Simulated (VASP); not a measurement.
# Au (P6_3/mmc) in VASP: single point with PBEsol

Aim: the single point of Au with PBEsol.

Everything below comes from runs of VASP 6.6.1. Logs are shortened: lines on timing, memory, paths and dates and some standing lists are left out, and cuts for length are marked.

## (1) The cell of the first run

It takes space group P6_3/mmc (No. 194, hexagonal). Conventional cell: a = 2.886 Å, b = 2.886 Å, c = 4.713 Å, α = 90.00°, β = 90.00°, γ = 120.00°. Within 3.8 Å of Au (site symmetry -6m2) lie 12 Au at 2.89 Å.

This isn't the form of Au at room conditions, which is fcc.

## (2) Single point, PBEsol

Contents of INCAR:

```
ALGO = Normal
EDIFF = 1E-6
ENCUT = 500
GGA = PS
GGA_COMPAT = False
ISIF = 2
ISMEAR = 0
LASPH = True
LCHARG = False
LREAL = False
LWAVE = False
NBANDS = 18
NELM = 120
PREC = Accurate
SIGMA = 0.1
```

Contents of KPOINTS:

```
k-points
0
Gamma
  9 9 4
```

Contents of POSCAR:

```
Au
1.0
    2.8861660010      0.0000000000      0.0000000000
   -1.4430830005      2.4994930764      0.0000000000
    0.0000000000      0.0000000000      4.7131090797
Au
2
Direct
    0.3333333333      0.6666666667      0.2500000000
    0.6666666667      0.3333333333      0.7500000000
```

Potentials or basis: VASP PAW PBE potentials, release 64 (Au).

Started as:

```sh
$ cat potpaw_PBE.64/Au/POTCAR > POTCAR
$ mpirun -np 1 vasp_std > vasp.out
```

OUTCAR:

```text
EDIFF = 1E-6
   ENCUT = 500
   GGA = PS
   ISIF = 2
   ISMEAR = 0
   LASPH = True
   LREAL = False
   NELM = 120
   PREC = Accurate

 ion  position               nearest neighbor table
   1  0.333  0.667  0.250-   2 2.89   2 2.89   2 2.89   2 2.89   2 2.89   2 2.89
   2  0.667  0.333  0.750-   1 2.89   1 2.89   1 2.89   1 2.89   1 2.89   1 2.89

  LATTYP: Found a hexagonal cell.
 ALAT       =     2.8861660010
 C/A-ratio  =     1.6330000000

  Lattice vectors:

 A1 = (   2.8861660010,   0.0000000000,   0.0000000000)
 A2 = (  -1.4430830005,   2.4994930764,   0.0000000000)
 A3 = (   0.0000000000,   0.0000000000,   4.7131090797)

Analysis of symmetry for initial positions (statically):
=====================================================================
 Subroutine PRICEL returns:
 Original cell was already a primitive cell.

 Routine SETGRP: Setting up the symmetry group for a
 hexagonal supercell.

 Subroutine GETGRP returns: Found 24 space group operations
 (whereof 12 operations were pure point group operations)
 out of a pool of 24 trial point group operations.

The static configuration has the point symmetry D_3d.
 The point group associated with its full space group is D_6h.

Analysis of symmetry for dynamics (positions and initial velocities):
=====================================================================
 Subroutine PRICEL returns:
 Original cell was already a primitive cell.

 Routine SETGRP: Setting up the symmetry group for a
 hexagonal supercell.

 Subroutine GETGRP returns: Found 24 space group operations
 (whereof 12 operations were pure point group operations)
 out of a pool of 24 trial point group operations.

The dynamic configuration has the point symmetry D_3d.
 The point group associated with its full space group is D_6h.

 Subroutine INISYM returns: Found 24 space group operations
 (whereof 12 operations are pure point group operations),
 and found     1 'primitive' translations

----------------------------------------------------------------------------------------

                                     Primitive cell

  volume of cell :      34.0001

  direct lattice vectors                    reciprocal lattice vectors
     2.886166001  0.000000000  0.000000000     0.346480417  0.200040562  0.000000000
    -1.443083000  2.499493076  0.000000000     0.000000000  0.400081124  0.000000000
     0.000000000  0.000000000  4.713109080     0.000000000  0.000000000  0.212174168

  length of vectors
     2.886166001  2.886166001  4.713109080     0.400081124  0.400081124  0.212174168

  position of ions in fractional coordinates (direct lattice)
     0.333333333  0.666666667  0.250000000
     0.666666667  0.333333333  0.750000000

  ion indices of the primitive-cell ions
   primitive index   ion index
                 1           1
                 2           2

----------------------------------------------------------------------------------------

 KPOINTS: k-points

Automatic generation of k-mesh.
 Grid dimensions read from file:
 generate k-points for:    9    9    4

 Generating k-lattice:

  Cartesian coordinates                     Fractional coordinates (reciprocal lattice)
     0.038497824  0.022226729  0.000000000     0.111111111  0.000000000  0.000000000
     0.000000000  0.044453458  0.000000000     0.000000000  0.111111111  0.000000000
     0.000000000  0.000000000  0.053043542     0.000000000  0.000000000  0.250000000

  Length of vectors
     0.044453458  0.044453458  0.053043542

  Shift w.r.t. Gamma in fractional coordinates (k-lattice)
     0.000000000  0.000000000  0.000000000

 Subroutine IBZKPT returns following result:
 ===========================================

 Found     36 irreducible k-points:

 Following reciprocal coordinates:
            Coordinates               Weight
  0.000000  0.000000  0.000000      1.000000
  0.111111  0.000000  0.000000      6.000000
  0.222222  0.000000  0.000000      6.000000
  0.333333  0.000000  0.000000      6.000000
  0.444444  0.000000  0.000000      6.000000
  0.111111  0.111111  0.000000      6.000000
[... 16 lines left out ...]
  0.333333  0.222222  0.250000     24.000000
  0.333333  0.333333  0.250000      4.000000
 [... further k-points ...]
   k-points           NKPTS =     36   k-points in BZ     NKDIM =     36   number of bands    NBANDS=     18
   number of dos      NEDOS =    301   number of ions     NIONS =      2
   total plane-waves  NPLWV =  20736
   dimension x,y,z NGX =    24 NGY =   24 NGZ =   36
   dimension x,y,z NGXF=    48 NGYF=   48 NGZF=   72
   ions per type =               2
   NGX,Y,Z   is equivalent  to a cutoff of  13.82, 13.82, 12.70 a.u.
   NGXF,Y,Z  is equivalent  to a cutoff of  27.65, 27.65, 25.40 a.u.
 SYSTEM =  unknown system
   PREC   = accura    normal or accurate (medium, high low for compatibility)
   ISTART =      0    job   : 0-new  1-cont  2-samecut
   ICHARG =      2    charge: 1-file 2-atom 10-const
   ISPIN  =      1    spin polarized calculation?
   LNONCOLLINEAR =      F non collinear calculations
   LSORBIT =      F    spin-orbit coupling
   LASPH  =      T    aspherical Exc in radial PAW
   ENCUT  =  500.0 eV  36.75 Ry    6.06 a.u.   5.26  5.26  8.59*2*pi/ulx,y,z
   NELM   =    120;   NELMIN=  2; NELMDL= -5     # of ELM steps
   EDIFF  = 0.1E-05   stopping-criterion for ELM
   LREAL  =      F    real-space projection
[... 7 lines left out ...]
   TEBEG  =    0.0;   TEEND  =   0.0 temperature during run
   PSTRESS=    0.0 pullay stress
   NELECT =      22.0000    total number of electrons
   NUPDOWN=      -1.0000    fix difference up-down
   EMIN   =  10.00;   EMAX   =-10.00  energy-range for DOS
   EFERMI =   0.00;   METHOD = LEGACY
   ISMEAR =     0;   SIGMA  =   0.10  broadening in eV -4-tet -1-fermi 0-gaus
   EFERMI_NEDOS =   21; number of points for ismear=-14 and -15
   IALGO  =     38    algorithm
   IMIX   =      4    mixing-type and parameters
     AMIX     =   0.40;   BMIX     =  1.00
     AMIX_MAG =   1.60;   BMIX_MAG =  1.00
  volume/ion in A,a.u.               =      17.00       114.72
  Fermi-wavevector in a.u.,A,eV,Ry     =   1.415975  2.675804 27.279466  2.004984
  Thomas-Fermi vector in A             =   2.537357
   LORBIT       =      0    0 simple, 1 ext, 2 COOP (PROOUT), +10 PAW based schemes
   GGA     = PS    functional components
   LHFCALC =     F    Hartree Fock is set to
   AEXX    =    0.0000 exact exchange contribution
   IVDW    =     0    specifies the selected vdW correction
   LEPSILON=     F    determine dielectric tensor
   LRPA    =     F    only Hartree local field effects (RPA)
 non-spin polarized calculation
 Gauss-broadening in eV      SIGMA  =   0.10
  energy-cutoff  :      500.00
  volume of cell :       34.00
 maximum number of plane-waves:       872
 NGX is ok and might be reduce to    24

 number of electron      22.0000002 magnetization

 Free energy of the ion-electron system (eV)
  ---------------------------------------------------
  ext. energy  EPLUGINS =         0.00000000
  ---------------------------------------------------
  free energy    TOTEN  =        -7.84252813 eV

  energy without entropy =       -7.83564054  energy(sigma->0) =       -7.83908433

 E-fermi :   9.1346     XC(G=0): -12.8989

 val. band max:        9.1336798515   @ k =   0.2222   0.0000   0.2500
 cond. band min:       9.1710499968   @ k =   0.4444   0.0000   0.5000
 fundamental gap:      0.0373701453
 Fermi energy:         9.1345611566

 k-point     1 :       0.0000    0.0000    0.0000
  band No.  band energies     occupation
      1      -0.6286      2.00000
      2       1.9570      2.00000
      3       4.6104      2.00000
      4       4.7431      2.00000
      5       4.7431      2.00000
      6       5.0955      2.00000
[... 10 lines left out ...]
     17      27.3921      0.00000
     18      27.3921      0.00000

 k-point     2 :       0.1111    0.0000    0.0000
  band No.  band energies     occupation
      1      -0.2502      2.00000
      2       2.2526      2.00000
      3       4.3528      2.00000
      4       4.9173      2.00000
      5       4.9962      2.00000
      6       5.0425      2.00000
[... 10 lines left out ...]
     17      25.8976      0.00000
     18      27.1823      0.00000

 k-point     3 :       0.2222    0.0000    0.0000
  band No.  band energies     occupation
      1       0.7711      2.00000
      2       2.8079      2.00000
      3       4.1436      2.00000
      4       4.3240      2.00000
      5       4.6933      2.00000
      6       5.1286      2.00000
[... 10 lines left out ...]
     17      25.8908      0.00000
     18      26.5390      0.00000

 k-point     4 :       0.3333    0.0000    0.0000
  band No.  band energies     occupation
      1       1.9199      2.00000
      2       2.7500      2.00000
      3       3.4634      2.00000
      4       4.5549      2.00000
      5       4.8143      2.00000
      6       4.9018      2.00000
[... 375 lines left out ...]
      4       3.9499      2.00000
      5       4.7624      2.00000
      6       4.7731      2.00000
[... 10 lines left out ...]
     17      21.7497      0.00000
     18      25.5055      0.00000

 k-point    23 :       0.3333    0.2222    0.2500
  band No.  band energies     occupation
      1       2.8249      2.00000
      2       3.4011      2.00000
      3       3.5792      2.00000
      4       3.9393      2.00000
      5       4.4365      2.00000
      6       5.1776      2.00000
[... 10 lines left out ...]
     17      21.6624      0.00000
     18      23.6884      0.00000

 k-point    24 :       0.3333    0.3333    0.2500
  band No.  band energies     occupation
      1       3.3232      2.00000
      2       3.4156      2.00000
      3       3.4156      2.00000
      4       4.1942      2.00000
      5       4.6430      2.00000
      6       4.6430      2.00000
[... 10 lines left out ...]
     17      23.3061      0.00000
     18      23.3061      0.00000

 [... further k-points ...]

------------------------ aborting loop because EDIFF is reached ----------------------------------------

  FORCE on cell =-STRESS in cart. coord.  units (eV):
  Direction    XX          YY          ZZ          XY          YZ          ZX
  --------------------------------------------------------------------------------------
  -------------------------------------------------------------------------------------
  Total       -0.1581600     -0.1581600      0.3441431      0.0000000      0.0000000      0.0000000
  in kB       -7.4529211     -7.4529211     16.2169384      0.0000000      0.0000000      0.0000000
  external PRESSURE =       0.4370321 kB  Pullay stress =       0.0000000 kB

 VOLUME and BASIS-vectors are now :
 -----------------------------------------------------------------------------
  energy-cutoff  :      500.00
  volume of cell :       34.00
      direct lattice vectors                 reciprocal lattice vectors
     2.886166001  0.000000000  0.000000000     0.346480417  0.200040562  0.000000000
    -1.443083000  2.499493076  0.000000000     0.000000000  0.400081124  0.000000000
     0.000000000  0.000000000  4.713109080     0.000000000  0.000000000  0.212174168

 POSITION                                       TOTAL-FORCE (eV/Angst)
 -----------------------------------------------------------------------------------
     -0.00000      1.66633      1.17828        -0.000000      0.000000      0.000000
      1.44308      0.83316      3.53483         0.000000      0.000000      0.000000
 -----------------------------------------------------------------------------------
    total drift:                               -0.000000      0.000000     -0.000000

  FREE ENERGIE OF THE ION-ELECTRON SYSTEM (eV)
  ---------------------------------------------------
  free  energy   TOTEN  =        -7.8425281255 eV

  energy  without entropy=       -7.8356405441  energy(sigma->0) =       -7.83908433
```

Run time: 11 s. Hardware: 1 thread of Intel Xeon 8481C, shared host; peak memory 0.16 GiB.

Results:

| Item | Value |
| --- | --- |
| Free energy | -7.8425 eV |
| Pressure | 0.0 GPa |
| Band gap on the k mesh | zero (bands 11 and 12 overlap by 6.89 eV) |

Levels at points of the mesh, in eV from the Fermi level:
| k point | band 7 | band 8 | band 9 | band 10 | band 11 | band 12 | band 13 | band 14 | band 15 | band 16 |
| --- | --- | --- | --- | --- | --- | --- | --- | --- | --- | --- |
| (0.00, 0.00, 0.00) | -4.04 | -3.52 | -3.52 | -2.00 | -2.00 | -0.85 | 3.21 | 14.57 | 16.33 | 16.95 |
| (0.00, 0.00, 0.50) | -4.47 | -4.47 | -2.47 | -2.47 | -2.47 | -2.47 | 11.42 | 11.42 | 14.88 | 14.88 |

Caveat: the PAW data sets were made with another functional, which shifts forces and pressure a little; spin-orbit coupling is left out, which moves the levels of the heavy elements.

The gap in the log of VASP goes by the Fermi energy; the results here count the filled bands.